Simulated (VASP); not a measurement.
# Fe (Im-3m) in VASP: a series of runs, part 2 of 2

VASP 6.6.1. Earlier steps stand in the parts before.

### 4 Single point, LDA

This run uses another cell than the first one, of 9.84 Å³/atom, 0.947 times its volume.

The input, INCAR:

```
PREC     = Accurate       # precision mode
ENCUT    = 520            # plane-wave cutoff, eV
EDIFF    = 1E-6           # SCF threshold, eV
ISMEAR   = -1             # smearing method
SIGMA    = 0.1            # smearing width, eV
LREAL    = F              # projectors in reciprocal space
LASPH    = T              # aspherical terms in the spheres
NELM     = 100            # most SCF steps
ALGO     = Normal         # electronic algorithm
ISIF     = 2              # what is computed and relaxed
LWAVE    = F              # write WAVECAR
LCHARG   = T              # write CHGCAR
LELF     = T              # ELF
LVHAR    = T            
NBANDS   = 10             # bands
```

The input, KPOINTS:

```
Automatic mesh
0
Gamma
  3 3 3
```

The input, POSCAR:

```
Fe
1.0
   -1.3498227879      1.3498227879      1.3498227879
    1.3498227879     -1.3498227879      1.3498227879
    1.3498227879      1.3498227879     -1.3498227879
Fe
1
Direct
    0.0000000000      0.0000000000      0.0000000000
```

Potentials or basis: VASP PAW LDA potentials, release 64 (Fe).

Run with:

```bash
cat potpaw_LDA.64/Fe/POTCAR > POTCAR
mpirun -np 1 vasp_std > vasp.out
```

OUTCAR:

```text
PREC = Accurate
   ENCUT = 520
   EDIFF = 1E-6
   ISMEAR = -1
   LREAL = F
   LASPH = T
   NELM = 100
   ISIF = 2

 ion  position               nearest neighbor table
   1  0.000  0.000  0.000-

  LATTYP: Found a body centered cubic cell.
 ALAT       =     2.6996455758

  Lattice vectors:

 A1 = (  -1.3498227879,   1.3498227879,   1.3498227879)
 A2 = (   1.3498227879,  -1.3498227879,   1.3498227879)
 A3 = (   1.3498227879,   1.3498227879,  -1.3498227879)

Analysis of symmetry for initial positions (statically):
=====================================================================
 Subroutine PRICEL returns:
 Original cell was already a primitive cell.

 Routine SETGRP: Setting up the symmetry group for a
 body centered cubic supercell.

 Subroutine GETGRP returns: Found 48 space group operations
 (whereof 48 operations were pure point group operations)
 out of a pool of 48 trial point group operations.

The static configuration has the point symmetry O_h .

Analysis of symmetry for dynamics (positions and initial velocities):
=====================================================================
 Subroutine PRICEL returns:
 Original cell was already a primitive cell.

 Routine SETGRP: Setting up the symmetry group for a
 body centered cubic supercell.

 Subroutine GETGRP returns: Found 48 space group operations
 (whereof 48 operations were pure point group operations)
 out of a pool of 48 trial point group operations.

The dynamic configuration has the point symmetry O_h .

 Subroutine INISYM returns: Found 48 space group operations
 (whereof 48 operations are pure point group operations),
 and found     1 'primitive' translations

----------------------------------------------------------------------------------------

                                     Primitive cell

  volume of cell :       9.8376

  direct lattice vectors                    reciprocal lattice vectors
    -1.349822788  1.349822788  1.349822788     0.000000000  0.370418995  0.370418995
     1.349822788 -1.349822788  1.349822788     0.370418995  0.000000000  0.370418995
     1.349822788  1.349822788 -1.349822788     0.370418995  0.370418995  0.000000000

  length of vectors
     2.337961650  2.337961650  2.337961650     0.523851566  0.523851566  0.523851566

  position of ions in fractional coordinates (direct lattice)
     0.000000000  0.000000000  0.000000000

  ion indices of the primitive-cell ions
   primitive index   ion index
                 1           1

----------------------------------------------------------------------------------------

 KPOINTS: Automatic mesh

Automatic generation of k-mesh.
 Grid dimensions read from file:
 generate k-points for:    3    3    3

 Generating k-lattice:

  Cartesian coordinates                     Fractional coordinates (reciprocal lattice)
     0.000000000  0.123472998  0.123472998     0.333333333  0.000000000  0.000000000
     0.123472998  0.000000000  0.123472998     0.000000000  0.333333333  0.000000000
     0.123472998  0.123472998  0.000000000     0.000000000  0.000000000  0.333333333

  Length of vectors
     0.174617189  0.174617189  0.174617189

  Shift w.r.t. Gamma in fractional coordinates (k-lattice)
     0.000000000  0.000000000  0.000000000

 Subroutine IBZKPT returns following result:
 ===========================================

 Found      4 irreducible k-points:

 Following reciprocal coordinates:
            Coordinates               Weight
  0.000000  0.000000  0.000000      1.000000
  0.333333  0.000000  0.000000     12.000000
  0.333333  0.333333  0.000000      8.000000
 -0.333333  0.333333  0.333333      6.000000
   k-points           NKPTS =      4   k-points in BZ     NKDIM =      4   number of bands    NBANDS=     10
   number of dos      NEDOS =    301   number of ions     NIONS =      1
   total plane-waves  NPLWV =   5832
   dimension x,y,z NGX =    18 NGY =   18 NGZ =   18
   dimension x,y,z NGXF=    36 NGYF=   36 NGZF=   36
   ions per type =               1
   NGX,Y,Z   is equivalent  to a cutoff of  12.80, 12.80, 12.80 a.u.
   NGXF,Y,Z  is equivalent  to a cutoff of  25.60, 25.60, 25.60 a.u.
 SYSTEM =  unknown system
   PREC   = accura    normal or accurate (medium, high low for compatibility)
   ISTART =      0    job   : 0-new  1-cont  2-samecut
   ICHARG =      2    charge: 1-file 2-atom 10-const
   ISPIN  =      1    spin polarized calculation?
   LNONCOLLINEAR =      F non collinear calculations
   LSORBIT =      F    spin-orbit coupling
   LASPH  =      T    aspherical Exc in radial PAW
   ENCUT  =  520.0 eV  38.22 Ry    6.18 a.u.   4.35  4.35  4.35*2*pi/ulx,y,z
   NELM   =    100;   NELMIN=  2; NELMDL= -5     # of ELM steps
   EDIFF  = 0.1E-05   stopping-criterion for ELM
   LREAL  =      F    real-space projection
   EDIFFG = 0.1E-04   stopping-criterion for IOM
   NSW    =      0    number of steps for IOM
   IBRION =     -1    ionic relax: 0-MD 1-quasi-New 2-CG
   NFREE  =      0    steps in history (QN), initial steepest desc. (CG)
   ISIF   =      2    stress and relaxation
   ISYM   =      2    0-nonsym 1-usesym 2-fastsym
   POTIM  = 0.5000    time-step for ionic-motion
   TEBEG  =    0.0;   TEEND  =   0.0 temperature during run
   PSTRESS=    0.0 pullay stress
   NELECT =       8.0000    total number of electrons
   NUPDOWN=      -1.0000    fix difference up-down
   EMIN   =  10.00;   EMAX   =-10.00  energy-range for DOS
   EFERMI =   0.00;   METHOD = LEGACY
   ISMEAR =    -1;   SIGMA  =   0.10  broadening in eV -4-tet -1-fermi 0-gaus
   EFERMI_NEDOS =   21; number of points for ismear=-14 and -15
   IALGO  =     38    algorithm
   IMIX   =      4    mixing-type and parameters
     AMIX     =   0.40;   BMIX     =  1.00
     AMIX_MAG =   1.60;   BMIX_MAG =  1.00
  volume/ion in A,a.u.               =       9.84        66.39
  Fermi-wavevector in a.u.,A,eV,Ry     =   1.528064  2.887621 31.769306  2.334978
  Thomas-Fermi vector in A             =   2.635874
   LORBIT       =      0    0 simple, 1 ext, 2 COOP (PROOUT), +10 PAW based schemes
   GGA     = CA    functional components
   LHFCALC =     F    Hartree Fock is set to
   AEXX    =    0.0000 exact exchange contribution
   IVDW    =     0    specifies the selected vdW correction
   LEPSILON=     F    determine dielectric tensor
   LRPA    =     F    only Hartree local field effects (RPA)
 non-spin polarized calculation
  energy-cutoff  :      520.00
  volume of cell :        9.84
 maximum number of plane-waves:       267
 NGX is ok and might be reduce to    18
   NGX =  9   NGY =  9   NGZ =  9

 number of electron       8.0000003 magnetization

 Free energy of the ion-electron system (eV)
  ---------------------------------------------------
  ext. energy  EPLUGINS =         0.00000000
  ---------------------------------------------------
  free energy    TOTEN  =        -8.33527384 eV

  energy without entropy =       -8.17223798  energy(sigma->0) =       -8.25375591

 E-fermi :   7.2156     XC(G=0): -14.3050

 val. band max:        7.1188373382   @ k =   0.0000   0.0000   0.0000
 cond. band min:       7.2932810784   @ k =   0.3333   0.0000   0.0000
 fundamental gap:      0.1744437402
 Fermi energy:         7.2155980623

 k-point     1 :       0.0000    0.0000    0.0000
  band No.  band energies     occupation
      1      -1.8717      2.00000
      2       5.2069      2.00000
      3       5.2069      2.00000
      4       5.2069      2.00000
      5       7.1188      1.44928
      6       7.1188      1.44928
      7      33.7275      0.00000
      8      33.7275      0.00000
      9      33.7275      0.00000
     10      39.9806      0.00000

 k-point     2 :       0.3333    0.0000    0.0000
  band No.  band energies     occupation
      1       1.6413      2.00000
      2       4.1248      2.00000
      3       5.5150      2.00000
      4       6.9601      1.85587
      5       7.2933      0.63001
      6       7.6591      0.02343
      7      21.1880      0.00000
      8      28.4787      0.00000
      9      32.1823      0.00000
     10      33.2881      0.00000

 k-point     3 :       0.3333    0.3333    0.0000
  band No.  band energies     occupation
      1       3.4140      2.00000
      2       4.1955      2.00000
      3       4.1955      2.00000
      4       7.3549      0.39790
      5       7.3549      0.39790
      6      15.4168      0.00000
      7      15.4168      0.00000
      8      18.5938      0.00000
      9      28.6427      0.00000
     10      38.0369      0.00000

 k-point     4 :      -0.3333    0.3333    0.3333
  band No.  band energies     occupation
      1       2.8968      2.00000
      2       3.2902      2.00000
      3       6.6089      1.99537
      4       6.6089      1.99537
      5       7.4970      0.11314
      6      11.2692      0.00000
      7      22.6806      0.00000
      8      22.6806      0.00000
      9      25.5955      0.00000
     10      27.9659      0.00000

------------------------ aborting loop because EDIFF is reached ----------------------------------------

  FORCE on cell =-STRESS in cart. coord.  units (eV):
  Direction    XX          YY          ZZ          XY          YZ          ZX
  --------------------------------------------------------------------------------------
  -------------------------------------------------------------------------------------
  Total        1.3182610      1.3182610      1.3182610      0.0000000      0.0000000      0.0000000
  in kB      214.6949041    214.6949041    214.6949041      0.0000000      0.0000000      0.0000000
  external PRESSURE =     214.6949041 kB  Pullay stress =       0.0000000 kB

 VOLUME and BASIS-vectors are now :
 -----------------------------------------------------------------------------
  energy-cutoff  :      520.00
  volume of cell :        9.84
      direct lattice vectors                 reciprocal lattice vectors
    -1.349822788  1.349822788  1.349822788     0.000000000  0.370418995  0.370418995
     1.349822788 -1.349822788  1.349822788     0.370418995  0.000000000  0.370418995
     1.349822788  1.349822788 -1.349822788     0.370418995  0.370418995  0.000000000

 POSITION                                       TOTAL-FORCE (eV/Angst)
 -----------------------------------------------------------------------------------
      0.00000      0.00000      0.00000        -0.000000      0.000000     -0.000000
 -----------------------------------------------------------------------------------
    total drift:                                0.000000     -0.000000      0.000000

  FREE ENERGIE OF THE ION-ELECTRON SYSTEM (eV)
  ---------------------------------------------------
  free  energy   TOTEN  =        -8.3352738441 eV

  energy  without entropy=       -8.1722379784  energy(sigma->0) =       -8.25375591
```

Wall time 1.2 s (1 thread of AMD EPYC 7R13 (Zen 3), shared host); peak memory 0.08 GiB.

Results:

```
Free energy            : -8.3353 eV
Pressure               : 21.5 GPa
Band gap on the k mesh : zero (band 4 reaches 7.35 eV, above the bottom of band 5 at 7.12 eV)
```

Caveat: the k points lie up to 1.10 Å⁻¹ apart; the run has no spin polarisation.

### 5 Single point, LDA

This run uses another cell than the first one, of 9.84 Å³/atom, 0.947 times its volume.

The input, INCAR:

```
SYSTEM = Fe
  PREC = Accurate
  ENCUT = 520
  EDIFF = 1E-7
  ISMEAR = -1
  SIGMA = 0.1
  LREAL = .False.
  LASPH = .True.
  NELM = 100
  ALGO = Normal
  ISIF = 2
  LWAVE = .False.
  LCHARG = .True.
  GGA = CA
  LELF = .True.
  LVHAR = .True.
  NBANDS = 10
```

The input, KPOINTS:

```
regular mesh
0
Gamma
  4 4 4
  0 0 0
```

POSCAR is that of step 4.

Run with:

```bash
cat potpaw_LDA.64/Fe/POTCAR > POTCAR
mpirun -np 1 vasp_std > vasp.out
```

Run time: 1.6 s. Hardware: 1 thread of AMD EPYC 7R13 (Zen 3), shared host; peak memory 0.08 GiB.

Results (log left out):

```yaml
Free_energy: -8.9968 eV
Pressure: 0.3 GPa
Band_gap_on_the_k_mesh: zero (band 4 reaches 8.74 eV, above the bottom of band 5 at 7.10 eV)
```

Levels at points of the mesh, in eV from the Fermi level:
| k point | band 1 | band 2 | band 3 | band 4 | band 5 | band 6 | band 7 | band 8 | band 9 |
| --- | --- | --- | --- | --- | --- | --- | --- | --- | --- |
| (0.00, 0.00, 0.00) | -9.28 | -1.82 | -1.82 | -1.82 | 0.04 | 0.04 | 26.28 | 26.28 | 26.28 |
| (0.50, 0.00, 0.00) | -5.27 | -3.27 | 0.05 | 0.33 | 0.52 | 1.72 | 9.32 | 19.53 | 22.68 |
| (0.50, 0.50, 0.50) | -5.10 | -5.10 | 1.36 | 1.36 | 1.36 | 11.05 | 11.05 | 11.05 | 17.73 |

Caveat: the k points lie up to 0.82 Å⁻¹ apart; the run has no spin polarisation.

### 6 Single point, LDA

This run uses another cell than the first one, of 9.84 Å³/atom, 0.947 times its volume.

The input, INCAR:

```
SYSTEM = Fe
PREC     = Accurate       ! precision mode
ENCUT    = 520            ! plane-wave cutoff, eV
EDIFF    = 1E-6           ! SCF threshold, eV
ISMEAR   = -1             ! smearing method
SIGMA    = 0.1            ! smearing width, eV
LREAL    = .FALSE.        ! projectors in reciprocal space
LASPH    = .TRUE.         ! aspherical terms in the spheres
NELM     = 60             ! most SCF steps
ALGO     = Normal         ! electronic algorithm
ISIF     = 2              ! what is computed and relaxed
LWAVE    = .FALSE.        ! write WAVECAR
LCHARG   = .FALSE.        ! write CHGCAR
NBANDS   = 10             ! bands
```

The input, KPOINTS:

```
Automatic mesh
0
G
  6 6 6
  0 0 0
```

POSCAR is that of step 5.

Potentials or basis: VASP PAW LDA potentials, release 64 (Fe).

Run with:

```bash
cat potpaw_LDA.64/Fe/POTCAR > POTCAR
mpirun -np 1 vasp_std > vasp.out
```

Wall time 1.8 s (1 thread of AMD EPYC 7R13 (Zen 3), shared host); peak memory 0.08 GiB.

The run converged. Its results:

| Item | Value |
| --- | --- |
| Free energy | -8.9709 eV |
| Pressure | 1.2 GPa |
| Band gap on the k mesh | zero (band 4 reaches 8.56 eV, above the bottom of band 5 at 6.17 eV) |

Levels at points of the mesh, in eV from the Fermi level:
```
           k point  band 2  band 3  band 4  band 5  band 6  band 7
(0.00, 0.00, 0.00)   -2.01   -2.01   -2.01   -0.09   -0.09   26.26
(0.50, 0.00, 0.00)   -3.45   -0.10    0.19    0.49    1.50    9.20
(0.50, 0.50, 0.50)   -5.19    1.14    1.14    1.14   10.99   10.99
```

Caveat: the k points lie up to 0.55 Å⁻¹ apart; the run has no spin polarisation. Spin polarisation is off, so any magnetic state and its effect on volume and gap are missing.

### 7 Overview

| spin | cell | k mesh | smearing | gap on the mesh (eV) | pressure (GPa) | moment (μB) |
| --- | --- | --- | --- | --- | --- | --- |
| collinear, ferromagnetic start | a = 2.381 Å, angles 109.5°, 1 atom | 16 × 16 × 16 | fermi-dirac 0.2 eV | none | -1.3 | 1.83 |
| collinear, ferromagnetic start | a = 2.381 Å, angles 109.5°, 1 atom | 16 × 16 × 16 | fermi-dirac 0.3 eV | none | -2.5 | 1.57 |
| off | a = 2.338 Å, angles 109.5°, 1 atom | 3 × 3 × 3 | fermi-dirac 0.1 eV | none | 21.5 | - |
| off | a = 2.338 Å, angles 109.5°, 1 atom | 4 × 4 × 4 | fermi-dirac 0.1 eV | none | 0.3 | - |
| off | a = 2.338 Å, angles 109.5°, 1 atom | 6 × 6 × 6 | fermi-dirac 0.1 eV | none | 1.2 | - |

Alike in all rows: task single point; level LDA; potentials or basis VASP PAW LDA potentials, release 64 (Fe); cutoff (eV) 520.

Caveats: some runs use coarse meshes.

Total energies depend on the potentials used, so only differences within one code and one set of settings carry meaning.
